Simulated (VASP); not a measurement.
# CuO (Cc) in VASP: a series of runs

Aim: see how the results for CuO move with the level of theory and the settings. Levels: RPBE, PBEsol, PBE0, LDA. Tasks: single point.

All numbers are computed with VASP 6.6.1; they aren't measurements. Logs are shortened: lines on timing, memory, paths and dates and some standing lists are left out, and cuts for length are marked.

## 1. The cell of the first run

The structure is monoclinic, space group Cc (No. 9). Conventional cell: a = 4.781 Å, b = 3.494 Å, c = 5.233 Å, α = 90.00°, β = 99.65°, γ = 90.00°. Cu (site symmetry 1) has 4 O at 1.94 to 2.06 Å within 2.6 Å. Within 2.7 Å of O (site symmetry 1) lie 4 Cu at 1.94 to 2.06 Å and 2 O at 2.68 Å.

## 2. Single point, RPBE

Contents of INCAR:

```
SYSTEM = CuO
ALGO     = Normal         ! electronic algorithm
EDIFF    = 1E-6           ! SCF threshold, eV
ENCUT    = 1340           ! plane-wave cutoff, eV
GGA      = RP             ! functional
GGA_COMPAT= .FALSE.      
ISIF     = 2              ! what is computed and relaxed
ISMEAR   = -1             ! smearing method
LASPH    = .TRUE.         ! aspherical terms in the spheres
LCHARG   = .FALSE.        ! write CHGCAR
LREAL    = .FALSE.        ! projectors in reciprocal space
LWAVE    = .FALSE.        ! write WAVECAR
NBANDS   = 33             ! bands
NELM     = 120            ! most SCF steps
PREC     = Accurate       ! precision mode
SIGMA    = 0.05           ! smearing width, eV
```

Contents of KPOINTS:

```
k-points
0
G
  10 10 5
  0 0 0
```

Contents of POSCAR:

```
CuO
1.0
    2.3906352041     -1.7470046099      0.0000000000
    2.3906352041      1.7470046099      0.0000000000
   -0.8774322550      0.0000000000      5.1586662202
Cu O
2 2
Direct
    0.4968000000      0.0032000000      0.5000000000
    0.0032000000      0.4968000000      0.0000000000
    0.4056000000      0.5714000000      0.7537000000
    0.5714000000      0.4056000000      0.2537000000
```

Potentials or basis: VASP PAW PBE potentials, release 64 (Cu_sv_GW, O_h).

Command:

```console
> cat potpaw_PBE.64/Cu_sv_GW/POTCAR potpaw_PBE.64/O_h/POTCAR > POTCAR
> mpirun -np 1 vasp_std > vasp.out
```

OUTCAR:

```text
SYSTEM = CuO
   EDIFF = 1E-6
   ENCUT = 1340
   GGA = RP
   ISIF = 2
   ISMEAR = -1
   LASPH = .TRUE.
   LREAL = .FALSE.
   NELM = 120
   PREC = Accurate

 ion  position               nearest neighbor table
   1  0.497  0.003  0.500-   4 1.94   3 1.97   4 2.02   3 2.06
   2  0.003  0.497  0.000-   3 1.94   4 1.97   3 2.02   4 2.06
   3  0.406  0.571  0.754-   2 1.94   1 1.97   2 2.02   1 2.06
   4  0.571  0.406  0.254-   1 1.94   2 1.97   1 2.02   2 2.06

  LATTYP: Found a base centered monoclinic cell.
 ALAT       =     4.7812704082
 B/A-ratio  =     0.7307700509
 C/A-ratio  =     1.0944277397
 COS(beta)  =    -0.1676807457

  Lattice vectors:

 A1 = (   2.3906352041,  -1.7470046099,   0.0000000000)
 A2 = (   2.3906352041,   1.7470046099,   0.0000000000)
 A3 = (  -0.8774322550,   0.0000000000,   5.1586662202)

Analysis of symmetry for initial positions (statically):
=====================================================================
 Subroutine PRICEL returns:
 Original cell was already a primitive cell.

 Routine SETGRP: Setting up the symmetry group for a
 base centered monoclinic supercell.

 Subroutine GETGRP returns: Found  2 space group operations
 (whereof  1 operations were pure point group operations)
 out of a pool of  4 trial point group operations.

The static configuration has the point symmetry C_1 .
 The point group associated with its full space group is C_1h.

Analysis of symmetry for dynamics (positions and initial velocities):
=====================================================================
 Subroutine PRICEL returns:
 Original cell was already a primitive cell.

 Routine SETGRP: Setting up the symmetry group for a
 base centered monoclinic supercell.

 Subroutine GETGRP returns: Found  2 space group operations
 (whereof  1 operations were pure point group operations)
 out of a pool of  4 trial point group operations.

The dynamic configuration has the point symmetry C_1 .
 The point group associated with its full space group is C_1h.

 Subroutine INISYM returns: Found  2 space group operations
 (whereof  1 operations are pure point group operations),
 and found     1 'primitive' translations

----------------------------------------------------------------------------------------

                                     Primitive cell

  volume of cell :      43.0898

  direct lattice vectors                    reciprocal lattice vectors
     2.390635204 -1.747004610  0.000000000     0.209149434 -0.286204168  0.035574013
     2.390635204  1.747004610  0.000000000     0.209149434  0.286204168  0.035574013
    -0.877432255  0.000000000  5.158666220     0.000000000  0.000000000  0.193848556

  length of vectors
     2.960939342  2.960939342  5.232754966     0.356260890  0.356260890  0.193848556

  position of ions in fractional coordinates (direct lattice)
     0.496800000  0.003200000  0.500000000
     0.003200000  0.496800000  0.000000000
     0.405600000  0.571400000  0.753700000
     0.571400000  0.405600000  0.253700000

  ion indices of the primitive-cell ions
   primitive index   ion index
                 1           1
                 2           2
                 3           3
                 4           4

----------------------------------------------------------------------------------------

 KPOINTS: k-points

Automatic generation of k-mesh.
 Grid dimensions read from file:
 generate k-points for:   10   10    5

 Generating k-lattice:

  Cartesian coordinates                     Fractional coordinates (reciprocal lattice)
     0.020914943 -0.028620417  0.003557401     0.100000000  0.000000000 -0.000000000
     0.020914943  0.028620417  0.003557401     0.000000000  0.100000000 -0.000000000
     0.000000000  0.000000000  0.038769711     0.000000000  0.000000000  0.200000000

  Length of vectors
     0.035626089  0.035626089  0.038769711

  Shift w.r.t. Gamma in fractional coordinates (k-lattice)
     0.000000000  0.000000000  0.000000000

 Subroutine IBZKPT returns following result:
 ===========================================

 Found    141 irreducible k-points:

 Following reciprocal coordinates:
            Coordinates               Weight
  0.000000  0.000000  0.000000      1.000000
  0.100000  0.000000  0.000000      4.000000
  0.200000  0.000000  0.000000      4.000000
  0.300000  0.000000  0.000000      4.000000
  0.400000  0.000000  0.000000      4.000000
  0.500000  0.000000 -0.000000      2.000000
[... 16 lines left out ...]
  0.300000  0.300000  0.000000      2.000000
  0.400000  0.300000 -0.000000      4.000000
 [... further k-points ...]
   k-points           NKPTS =    141   k-points in BZ     NKDIM =    141   number of bands    NBANDS=     33
   number of dos      NEDOS =    301   number of ions     NIONS =      4
   total plane-waves  NPLWV =  82944
   dimension x,y,z NGX =    36 NGY =   36 NGZ =   64
   dimension x,y,z NGXF=    72 NGYF=   72 NGZF=  128
   ions per type =               2   2
   NGX,Y,Z   is equivalent  to a cutoff of  20.21, 20.21, 20.33 a.u.
   NGXF,Y,Z  is equivalent  to a cutoff of  40.43, 40.43, 40.67 a.u.
 SYSTEM =  CuO
   PREC   = accura    normal or accurate (medium, high low for compatibility)
   ISTART =      0    job   : 0-new  1-cont  2-samecut
   ICHARG =      2    charge: 1-file 2-atom 10-const
   ISPIN  =      1    spin polarized calculation?
   LNONCOLLINEAR =      F non collinear calculations
   LSORBIT =      F    spin-orbit coupling
   LASPH  =      T    aspherical Exc in radial PAW
   ENCUT  = 1340.0 eV  98.49 Ry    9.92 a.u.   8.84  8.84 15.62*2*pi/ulx,y,z
   NELM   =    120;   NELMIN=  2; NELMDL= -5     # of ELM steps
   EDIFF  = 0.1E-05   stopping-criterion for ELM
   LREAL  =      F    real-space projection
   EDIFFG = 0.1E-04   stopping-criterion for IOM
   NSW    =      0    number of steps for IOM
   IBRION =     -1    ionic relax: 0-MD 1-quasi-New 2-CG
   NFREE  =      0    steps in history (QN), initial steepest desc. (CG)
   ISIF   =      2    stress and relaxation
   ISYM   =      2    0-nonsym 1-usesym 2-fastsym
   POTIM  = 0.5000    time-step for ionic-motion
   TEBEG  =    0.0;   TEEND  =   0.0 temperature during run
   PSTRESS=    0.0 pullay stress
   NELECT =      50.0000    total number of electrons
   NUPDOWN=      -1.0000    fix difference up-down
   EMIN   =  10.00;   EMAX   =-10.00  energy-range for DOS
   EFERMI =   0.00;   METHOD = LEGACY
   ISMEAR =    -1;   SIGMA  =   0.05  broadening in eV -4-tet -1-fermi 0-gaus
   EFERMI_NEDOS =   21; number of points for ismear=-14 and -15
   IALGO  =     38    algorithm
   IMIX   =      4    mixing-type and parameters
     AMIX     =   0.40;   BMIX     =  1.00
     AMIX_MAG =   1.60;   BMIX_MAG =  1.00
  volume/ion in A,a.u.               =      10.77        72.70
  Fermi-wavevector in a.u.,A,eV,Ry     =   1.720309  3.250913 40.265960  2.959465
  Thomas-Fermi vector in A             =   2.796773
   LORBIT       =      0    0 simple, 1 ext, 2 COOP (PROOUT), +10 PAW based schemes
   GGA     = RP    functional components
   LHFCALC =     F    Hartree Fock is set to
   AEXX    =    0.0000 exact exchange contribution
   IVDW    =     0    specifies the selected vdW correction
   LEPSILON=     F    determine dielectric tensor
   LRPA    =     F    only Hartree local field effects (RPA)
 non-spin polarized calculation
  energy-cutoff  :     1340.00
  volume of cell :       43.09
 maximum number of plane-waves:      4836
   NGX = 17   NGY = 17   NGZ = 31

 number of electron      49.9999998 magnetization

 Free energy of the ion-electron system (eV)
  ---------------------------------------------------
  ext. energy  EPLUGINS =         0.00000000
  ---------------------------------------------------
  free energy    TOTEN  =       -17.96011180 eV

  energy without entropy =      -17.94011835  energy(sigma->0) =      -17.95011507

 E-fermi :   5.4759     XC(G=0): -11.6756

 val. band max:        5.4756999710   @ k =  -0.2000   0.3000   0.4000
 cond. band min:       5.4802212944   @ k =   0.5000   0.2000   0.4000
 fundamental gap:      0.0045213234
 Fermi energy:         5.4759288935

 k-point     1 :       0.0000    0.0000    0.0000
  band No.  band energies     occupation
      1    -107.0813      2.00000
      2    -107.0808      2.00000
      3     -64.5297      2.00000
      4     -64.5295      2.00000
      5     -64.5078      2.00000
      6     -64.5012      2.00000
[... 25 lines left out ...]
     32      21.6435      0.00000
     33      21.9935      0.00000

 k-point     2 :       0.1000    0.0000    0.0000
  band No.  band energies     occupation
      1    -107.0812      2.00000
      2    -107.0808      2.00000
      3     -64.5306      2.00000
      4     -64.5296      2.00000
      5     -64.5076      2.00000
      6     -64.5013      2.00000
[... 25 lines left out ...]
     32      21.0137      0.00000
     33      22.2746      0.00000

 k-point     3 :       0.2000    0.0000    0.0000
  band No.  band energies     occupation
      1    -107.0811      2.00000
      2    -107.0807      2.00000
      3     -64.5330      2.00000
      4     -64.5297      2.00000
      5     -64.5071      2.00000
      6     -64.5017      2.00000
[... 25 lines left out ...]
     32      20.2378      0.00000
     33      21.7463      0.00000

 k-point     4 :       0.3000    0.0000    0.0000
  band No.  band energies     occupation
      1    -107.0809      2.00000
      2    -107.0806      2.00000
      3     -64.5361      2.00000
      4     -64.5298      2.00000
      5     -64.5063      2.00000
      6     -64.5023      2.00000
[... 25 lines left out ...]
     32      19.1203      0.00000
     33      21.1594      0.00000

 k-point     5 :       0.4000    0.0000    0.0000
  band No.  band energies     occupation
      1    -107.0807      2.00000
      2    -107.0805      2.00000
      3     -64.5386      2.00000
      4     -64.5299      2.00000
      5     -64.5053      2.00000
      6     -64.5030      2.00000
[... 604 lines left out ...]
 k-point    22 :      -0.2000    0.2000    0.0000
  band No.  band energies     occupation
      1    -107.0808      2.00000
      2    -107.0806      2.00000
      3     -64.5336      2.00000
      4     -64.5328      2.00000
      5     -64.5057      2.00000
      6     -64.5028      2.00000
[... 25 lines left out ...]
     32      18.9121      0.00000
     33      19.2260      0.00000

 k-point    23 :       0.3000    0.3000    0.0000
  band No.  band energies     occupation
      1    -107.0806      2.00000
      2    -107.0803      2.00000
      3     -64.5370      2.00000
      4     -64.5350      2.00000
      5     -64.5066      2.00000
      6     -64.5015      2.00000
[... 25 lines left out ...]
     32      19.6337      0.00000
     33      20.2789      0.00000

 k-point    24 :       0.4000    0.3000   -0.0000
  band No.  band energies     occupation
      1    -107.0804      2.00000
      2    -107.0802      2.00000
      3     -64.5389      2.00000
      4     -64.5356      2.00000
      5     -64.5062      2.00000
      6     -64.5017      2.00000
[... 25 lines left out ...]
     32      18.4359      0.00000
     33      20.1842      0.00000

 [... further k-points ...]

------------------------ aborting loop because EDIFF is reached ----------------------------------------

  FORCE on cell =-STRESS in cart. coord.  units (eV):
  Direction    XX          YY          ZZ          XY          YZ          ZX
  --------------------------------------------------------------------------------------
  -------------------------------------------------------------------------------------
  Total        0.1784800      0.8810802     -0.2017273      0.0000000      0.0000000     -0.2111775
  in kB        6.6362908     32.7605558     -7.5006774      0.0000000      0.0000000     -7.8520578
  external PRESSURE =      10.6320564 kB  Pullay stress =       0.0000000 kB

 VOLUME and BASIS-vectors are now :
 -----------------------------------------------------------------------------
  energy-cutoff  :     1340.00
  volume of cell :       43.09
      direct lattice vectors                 reciprocal lattice vectors
     2.390635204 -1.747004610  0.000000000     0.209149434 -0.286204168  0.035574013
     2.390635204  1.747004610  0.000000000     0.209149434  0.286204168  0.035574013
    -0.877432255  0.000000000  5.158666220     0.000000000  0.000000000  0.193848556

 POSITION                                       TOTAL-FORCE (eV/Angst)
 -----------------------------------------------------------------------------------
      0.75660     -0.86232      2.57933        -0.522540     -0.270134      0.197333
      1.19532      0.86232      0.00000        -0.522540      0.270134      0.197333
      1.67433      0.28965      3.88809         0.522540     -0.397701     -0.197333
      2.11305     -0.28965      1.30875         0.522540      0.397701     -0.197333
 -----------------------------------------------------------------------------------
    total drift:                               -0.000352     -0.000000      0.000065

  FREE ENERGIE OF THE ION-ELECTRON SYSTEM (eV)
  ---------------------------------------------------
  free  energy   TOTEN  =       -17.9601117960 eV

  energy  without entropy=      -17.9401183497  energy(sigma->0) =      -17.95011507
```

Wall time 20 min (1 thread of Intel Xeon Platinum 8488C (Sapphire Rapids), shared host); peak memory 0.85 GiB.

Results:

* Free energy: -17.9601 eV
* Pressure: 1.1 GPa
* Largest force: 0.686 eV/Å
* Band gap on the k mesh: zero (bands 25 and 26 overlap by 0.59 eV)

Forces on the atoms (eV/Å):
```
Cu  -0.523 -0.270  0.197
Cu  -0.523  0.270  0.197
O    0.523 -0.398 -0.197
O    0.523  0.398 -0.197
```

Caveat: the PAW data sets were made with another functional, which shifts forces and pressure a little; semilocal functionals often make such compounds metallic where correlation or magnetic order opens a gap, which also shifts bond lengths.

[end of part 1 of 3]

The gap in the log of VASP goes by the Fermi energy; the results here count the filled bands.